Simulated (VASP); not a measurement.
# CaO (P4/nmm) in VASP: single point with r2SCAN

Aim: the single point of CaO with r2SCAN.

Everything below comes from runs of VASP 6.6.1. Logs are shortened: lines on timing, memory, paths and dates and some standing lists are left out, and cuts for length are marked.

## Step 1: The cell of the first run

The structure is tetragonal, space group P4/nmm (No. 129). The conventional cell has a = 4.168 Å, b = 4.168 Å, c = 3.196 Å, α = 90.00°, β = 90.00°, γ = 90.00°. Ca (site symmetry 4mm) has 8 O at 2.28 to 3.07 Å and 6 Ca at 3.20 to 3.23 Å within 3.3 Å. O (site symmetry -4m2) has 8 Ca at 2.28 to 3.07 Å and 6 O at 2.95 to 3.20 Å within 3.2 Å.

## Step 2: Single point, r2SCAN

Input file POSCAR:

```
CaO
1.0
    2.9475580456     -2.9475454593      0.0000000000
    2.9475580456      2.9475454593      0.0000000000
    0.0000000000      0.0000000000      6.3915967469
Ca O
4 4
Direct
    0.7500000604      0.2499999396      0.8965205884
    0.2499999396      0.7500000604      0.1034794116
    0.7499999396      0.2500000604      0.3965205884
    0.2500000604      0.7499999396      0.6034794116
    0.2499947467      0.2500052533      0.2500000000
    0.7500052533      0.7499947467      0.7500000000
    0.2500052533      0.2499947467      0.7500000000
    0.7499947467      0.7500052533      0.2500000000
```

Input file INCAR.step1:

```
SYSTEM = CaO
ALGO = Normal
EDIFF = 1E-4
ENCUT = 520
GGA = PE
ISMEAR = 0
LASPH = .TRUE.
LCHARG = .FALSE.
LREAL = .FALSE.
LWAVE = .TRUE.
NBANDS = 42
NELM = 80
PREC = Accurate
SIGMA = 0.02
```

Input file INCAR.step2:

```
SYSTEM = CaO
ALGO = Normal
EDIFF = 1E-6
ENCUT = 520
ISIF = 2
ISMEAR = 0
ISTART = 1
LASPH = .TRUE.
LCHARG = .TRUE.
LELF = .TRUE.
LMIXTAU = .TRUE.
LREAL = .FALSE.
LVHAR = .TRUE.
LWAVE = .FALSE.
METAGGA = R2SCAN
NBANDS = 42
NELM = 80
PREC = Accurate
SIGMA = 0.02
```

Input file KPOINTS:

```
k-points
0
G
  6 6 4
  0 0 0
```

Potentials or basis: VASP PAW PBE potentials, release 64 (Ca_sv, O).

Launch:

```console
$ cat potpaw_PBE.64/Ca_sv/POTCAR potpaw_PBE.64/O/POTCAR > POTCAR
$ cp INCAR.step1 INCAR
$ mpirun -np 1 vasp_std > vasp.out
$ cp INCAR.step2 INCAR
$ mpirun -np 1 vasp_std > vasp.out
```

OUTCAR:

```text
SYSTEM = CaO
   EDIFF = 1E-6
   ENCUT = 520
   ISIF = 2
   ISMEAR = 0
   ISTART = 1
   LASPH = .TRUE.
   LREAL = .FALSE.
   METAGGA = R2SCAN
   NELM = 80
   PREC = Accurate

 ion  position               nearest neighbor table
   1  0.750  0.250  0.897-   6 2.28   7 2.28   7 2.28   6 2.28
   2  0.250  0.750  0.103-   5 2.28   8 2.28   5 2.28   8 2.28
   3  0.750  0.250  0.397-   5 2.28   8 2.28   8 2.28   5 2.28
   4  0.250  0.750  0.603-   6 2.28   7 2.28   6 2.28   7 2.28
   5  0.250  0.250  0.250-   2 2.28   3 2.28   3 2.28   2 2.28
   6  0.750  0.750  0.750-   1 2.28   4 2.28   1 2.28   4 2.28
   7  0.250  0.250  0.750-   1 2.28   4 2.28   4 2.28   1 2.28
   8  0.750  0.750  0.250-   2 2.28   3 2.28   2 2.28   3 2.28

  LATTYP: Found a simple tetragonal cell.
 ALAT       =     4.1684676641
 C/A-ratio  =     1.5333204578

  Lattice vectors:

 A1 = (   2.9475580456,  -2.9475454593,   0.0000000000)
 A2 = (   2.9475580456,   2.9475454593,   0.0000000000)
 A3 = (   0.0000000000,   0.0000000000,   6.3915967469)

Analysis of symmetry for initial positions (statically):
=====================================================================
 Subroutine PRICEL returns:
 Original cell was already a primitive cell.

 Routine SETGRP: Setting up the symmetry group for a
 simple tetragonal supercell.

 Subroutine GETGRP returns: Found  8 space group operations
 (whereof  4 operations were pure point group operations)
 out of a pool of 16 trial point group operations.

The static configuration has the point symmetry C_2h.
 The point group associated with its full space group is D_2h.

Analysis of symmetry for dynamics (positions and initial velocities):
=====================================================================
 Subroutine PRICEL returns:
 Original cell was already a primitive cell.

 Routine SETGRP: Setting up the symmetry group for a
 simple tetragonal supercell.

 Subroutine GETGRP returns: Found  8 space group operations
 (whereof  4 operations were pure point group operations)
 out of a pool of 16 trial point group operations.

The dynamic configuration has the point symmetry C_2h.
 The point group associated with its full space group is D_2h.

 Subroutine INISYM returns: Found  8 space group operations
 (whereof  4 operations are pure point group operations),
 and found     1 'primitive' translations

----------------------------------------------------------------------------------------

                                     Primitive cell

  volume of cell :     111.0612

  direct lattice vectors                    reciprocal lattice vectors
     2.947558046 -2.947545459  0.000000000     0.169631944 -0.169632668  0.000000000
     2.947558046  2.947545459  0.000000000     0.169631944  0.169632668  0.000000000
     0.000000000  0.000000000  6.391596747     0.000000000  0.000000000  0.156455427

  length of vectors
     4.168467664  4.168467664  6.391596747     0.239896307  0.239896307  0.156455427

  position of ions in fractional coordinates (direct lattice)
     0.750000060  0.249999940  0.896520588
     0.249999940  0.750000060  0.103479412
     0.749999940  0.250000060  0.396520588
     0.250000060  0.749999940  0.603479412
     0.249994747  0.250005253  0.250000000
     0.750005253  0.749994747  0.750000000
     0.250005253  0.249994747  0.750000000
     0.749994747  0.750005253  0.250000000

  ion indices of the primitive-cell ions
   primitive index   ion index
                 1           1
                 2           2
                 3           3
                 4           4
                 5           5
                 6           6
                 7           7
                 8           8

----------------------------------------------------------------------------------------

 KPOINTS: k-points

Automatic generation of k-mesh.
 Grid dimensions read from file:
 generate k-points for:    6    6    4

 Generating k-lattice:

  Cartesian coordinates                     Fractional coordinates (reciprocal lattice)
     0.028271991 -0.028272111  0.000000000     0.166666667  0.000000000  0.000000000
     0.028271991  0.028272111  0.000000000     0.000000000  0.166666667  0.000000000
     0.000000000  0.000000000  0.039113857     0.000000000  0.000000000  0.250000000

  Length of vectors
     0.039982718  0.039982718  0.039113857

  Shift w.r.t. Gamma in fractional coordinates (k-lattice)
     0.000000000  0.000000000  0.000000000

 Subroutine IBZKPT returns following result:
 ===========================================

 Found     39 irreducible k-points:

 Following reciprocal coordinates:
            Coordinates               Weight
  0.000000  0.000000  0.000000      1.000000
  0.166667  0.000000  0.000000      4.000000
  0.333333  0.000000  0.000000      4.000000
  0.500000  0.000000  0.000000      2.000000
  0.166667  0.166667  0.000000      2.000000
 -0.166667  0.166667  0.000000      2.000000
[... 16 lines left out ...]
  0.333333  0.333333  0.250000      4.000000
 -0.333333  0.333333  0.250000      4.000000
 [... further k-points ...]
   k-points           NKPTS =     39   k-points in BZ     NKDIM =     39   number of bands    NBANDS=     42
   number of dos      NEDOS =    301   number of ions     NIONS =      8
   total plane-waves  NPLWV =  49152
   dimension x,y,z NGX =    32 NGY =   32 NGZ =   48
   dimension x,y,z NGXF=    64 NGYF=   64 NGZF=   96
   ions per type =               4   4
   NGX,Y,Z   is equivalent  to a cutoff of  12.76, 12.76, 12.48 a.u.
   NGXF,Y,Z  is equivalent  to a cutoff of  25.52, 25.52, 24.97 a.u.
 SYSTEM =  CaO
   PREC   = accura    normal or accurate (medium, high low for compatibility)
   ISTART =      1    job   : 0-new  1-cont  2-samecut
   ICHARG =      0    charge: 1-file 2-atom 10-const
   ISPIN  =      1    spin polarized calculation?
   LNONCOLLINEAR =      F non collinear calculations
   LSORBIT =      F    spin-orbit coupling
   LASPH  =      T    aspherical Exc in radial PAW
   ENCUT  =  520.0 eV  38.22 Ry    6.18 a.u.   7.75  7.75 11.88*2*pi/ulx,y,z
   NELM   =     80;   NELMIN=  2; NELMDL=  0     # of ELM steps
   EDIFF  = 0.1E-05   stopping-criterion for ELM
   LREAL  =      F    real-space projection
   EDIFFG = 0.1E-04   stopping-criterion for IOM
   NSW    =      0    number of steps for IOM
   IBRION =     -1    ionic relax: 0-MD 1-quasi-New 2-CG
   NFREE  =      0    steps in history (QN), initial steepest desc. (CG)
   ISIF   =      2    stress and relaxation
   ISYM   =      2    0-nonsym 1-usesym 2-fastsym
   POTIM  = 0.5000    time-step for ionic-motion
   TEBEG  =    0.0;   TEEND  =   0.0 temperature during run
   PSTRESS=    0.0 pullay stress
   NELECT =      64.0000    total number of electrons
   NUPDOWN=      -1.0000    fix difference up-down
   EMIN   =  10.00;   EMAX   =-10.00  energy-range for DOS
   EFERMI =   0.00;   METHOD = LEGACY
   ISMEAR =     0;   SIGMA  =   0.02  broadening in eV -4-tet -1-fermi 0-gaus
   EFERMI_NEDOS =   21; number of points for ismear=-14 and -15
   IALGO  =     38    algorithm
   IMIX   =      4    mixing-type and parameters
     AMIX     =   0.40;   BMIX     =  1.00
     AMIX_MAG =   1.60;   BMIX_MAG =  1.00
  volume/ion in A,a.u.               =      13.88        93.68
  Fermi-wavevector in a.u.,A,eV,Ry     =   1.362325  2.574421 25.251454  1.855930
  Thomas-Fermi vector in A             =   2.488824
   LORBIT       =      0    0 simple, 1 ext, 2 COOP (PROOUT), +10 PAW based schemes
   METAGGA = R2SCAN    functional components
   LHFCALC =     F    Hartree Fock is set to
   AEXX    =    0.0000 exact exchange contribution
   IVDW    =     0    specifies the selected vdW correction
   LEPSILON=     F    determine dielectric tensor
   LRPA    =     F    only Hartree local field effects (RPA)
 non-spin polarized calculation
 Gauss-broadening in eV      SIGMA  =   0.02
  energy-cutoff  :      520.00
  volume of cell :      111.06
 maximum number of plane-waves:      3008
   NGX = 15   NGY = 15   NGZ = 23

 number of electron      64.0000001 magnetization

 Free energy of the ion-electron system (eV)
  ---------------------------------------------------
  ext. energy  EPLUGINS =         0.00000000
  ---------------------------------------------------
  free energy    TOTEN  =       -74.63588390 eV

  energy without entropy =      -74.63588390  energy(sigma->0) =      -74.63588390

 E-fermi :   2.6752     XC(G=0): -11.0663

 val. band max:        2.5870140942   @ k =   0.1667   0.1667   0.0000
 cond. band min:       6.6478841974   @ k =   0.0000   0.0000   0.0000
 fundamental gap:      4.0608701031
 Fermi energy:         2.6752109203

 k-point     1 :       0.0000    0.0000    0.0000
  band No.  band energies     occupation
      1     -37.2580      2.00000
      2     -37.1434      2.00000
      3     -37.0993      2.00000
      4     -37.0977      2.00000
      5     -18.1531      2.00000
      6     -17.7227      2.00000
[... 34 lines left out ...]
     41      10.2153      0.00000
     42      10.2154      0.00000

 k-point     2 :       0.1667    0.0000    0.0000
  band No.  band energies     occupation
      1     -37.2462      2.00000
      2     -37.1392      2.00000
      3     -37.1088      2.00000
      4     -37.0996      2.00000
      5     -18.1733      2.00000
      6     -17.7697      2.00000
[... 34 lines left out ...]
     41      10.0299      0.00000
     42      10.5692      0.00000

 k-point     3 :       0.3333    0.0000    0.0000
  band No.  band energies     occupation
      1     -37.2150      2.00000
      2     -37.1356      2.00000
      3     -37.1286      2.00000
      4     -37.1058      2.00000
      5     -18.1811      2.00000
      6     -17.9257      2.00000
[... 897 lines left out ...]
      4     -37.1130      2.00000
      5     -18.1150      2.00000
      6     -18.0614      2.00000
[... 34 lines left out ...]
     41       9.8498      0.00000
     42       9.9094      0.00000

 k-point    24 :      -0.3333    0.3333    0.2500
  band No.  band energies     occupation
      1     -37.1816      2.00000
      2     -37.1445      2.00000
      3     -37.1317      2.00000
      4     -37.1130      2.00000
      5     -18.1150      2.00000
      6     -18.0614      2.00000
[... 34 lines left out ...]
     41       9.8499      0.00000
     42       9.9094      0.00000

 [... further k-points ...]

------------------------ aborting loop because EDIFF is reached ----------------------------------------

  FORCE on cell =-STRESS in cart. coord.  units (eV):
  Direction    XX          YY          ZZ          XY          YZ          ZX
  --------------------------------------------------------------------------------------
  -------------------------------------------------------------------------------------
  Total        0.9857388      0.9866265      0.4100878      0.0000000     -0.0000000      0.0000000
  in kB       14.2203464     14.2331524      5.9159597      0.0000000     -0.0000000      0.0000000
  external PRESSURE =      11.4564862 kB  Pullay stress =       0.0000000 kB

 VOLUME and BASIS-vectors are now :
 -----------------------------------------------------------------------------
  energy-cutoff  :      520.00
  volume of cell :      111.06
      direct lattice vectors                 reciprocal lattice vectors
     2.947558046 -2.947545459  0.000000000     0.169631944 -0.169632668  0.000000000
     2.947558046  2.947545459  0.000000000     0.169631944  0.169632668  0.000000000
     0.000000000  0.000000000  6.391596747     0.000000000  0.000000000  0.156455427

 POSITION                                       TOTAL-FORCE (eV/Angst)
 -----------------------------------------------------------------------------------
      2.94756     -1.47377      5.73020         0.000000     -0.000185      0.107949
      2.94756      1.47377      0.66140         0.000000      0.000185     -0.107949
      2.94756     -1.47377      2.53440         0.000000      0.000185      0.107949
      2.94756      1.47377      3.85720         0.000000     -0.000185     -0.107949
      1.47378      0.00003      1.59790         0.000000     -0.000150      0.000000
      4.42134     -0.00003      4.79370         0.000000      0.000150      0.000000
      1.47378     -0.00003      4.79370         0.000000      0.000150      0.000000
      4.42134      0.00003      1.59790         0.000000     -0.000150      0.000000
 -----------------------------------------------------------------------------------
    total drift:                                0.000000      0.000000     -0.000000

  FREE ENERGIE OF THE ION-ELECTRON SYSTEM (eV)
  ---------------------------------------------------
  free  energy   TOTEN  =       -74.6358839006 eV

  energy  without entropy=      -74.6358839006  energy(sigma->0) =      -74.63588390
```

It took 7.8 min on 1 thread of AMD EPYC 7R13 (Zen 3), shared host; peak memory 0.28 GiB.

What came out:

```yaml
Free_energy: -74.6359 eV
Pressure: 1.1 GPa
Largest_force: 0.108 eV/Å
Band_gap_on_the_k_mesh: 4.06 eV
```

Forces on the atoms (eV/Å):
```
Ca   0.000  0.000  0.108
Ca   0.000  0.000 -0.108
Ca   0.000  0.000  0.108
Ca   0.000  0.000 -0.108
O    0.000  0.000  0.000
O    0.000  0.000  0.000
O    0.000  0.000  0.000
O    0.000  0.000  0.000
```

Levels at points of the mesh, in eV from the valence-band top:
```csv
k point,band 30,band 31,band 32,band 33,band 34,band 35
"(0.00, 0.00, 0.00)",-0.38,-0.14,-0.14,4.06,5.00,5.45
"(0.50, 0.00, 0.00)",-1.19,-0.51,-0.51,4.98,4.98,6.40
"(0.50, 0.50, 0.00)",-0.42,-0.24,-0.24,5.07,5.07,5.77
"(0.00, 0.00, 0.50)",-0.29,-0.29,-0.29,5.59,5.59,5.90
"(0.50, 0.00, 0.50)",-1.33,-1.33,-1.33,6.27,6.27,6.27
"(0.50, 0.50, 0.50)",-0.58,-0.58,-0.58,5.78,5.78,5.78
```

Caveat: the PAW data sets were made with another functional, which shifts forces and pressure a little. A k mesh can miss the band edges.
